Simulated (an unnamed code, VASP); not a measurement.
## Two plane-wave programs on OsIF

```
Os F I
1.0
     3.67028    0.00000    0.00000
    -1.83514    3.17856    0.00000
     0.00000    0.00000   29.95423
Os F I
1 1 1
Direct
  0.33333 0.66667 0.29962
  0.66667 0.33333 0.34597
  0.66667 0.33333 0.25578
```

Alike in both runs: task single point; functional r2SCAN; k mesh 12 × 12 × 1; no spin polarisation.

|  | VASP | unnamed code |
| --- | --- | --- |
| version | VASP 6.6.1 | unnamed code |
| potentials or method | VASP PAW PBE potentials, release 64 (Os, F, I) | plane waves, PAW |
| plane-wave cutoff (eV) | 520 | 500 |
| occupations | gaussian, width 0.01 eV | fixed |
| valence electrons in the cell | 22 | 40 |

The unnamed code gave:

```
gap on the k mesh at the Fermi level (eV) : 1.07
rms of the force components (eV/Å)        : 0.001
```

**Question.** Which values does VASP return?

**Answer.** gap on the k mesh at the Fermi level (eV): 1.06; rms of the force components (eV/Å): 0.008.

VASP's potentials were made for PBE, not for r2SCAN. Atom by atom the forces differ by 0.007 eV/Å (rms over components). VASP's potentials hold 22 valence electrons a cell and the unnamed code's 40, so a difference there can come from the potentials and not from the codes.

Neither program's run includes spin-orbit coupling.

How long it took:

|  | VASP | unnamed code |
| --- | --- | --- |
| wall time | not given | 22 s |
| run on | 1 core | 2 threads |
| processor | AMD EPYC 7R43 (Zen 3) | Arm Neoverse V2 |
| launch command | `mpirun -np 1 vasp_std > vasp.out` | `dft run input.yaml --threads 2 --pin off --max-ram 2764MiB --backend cpu --events-out ev --progress --plain --runs-dir out` |

Each time is that of a single run on a shared host, so it is rough. A time includes anything else that the run computed. The unnamed code was a development build.
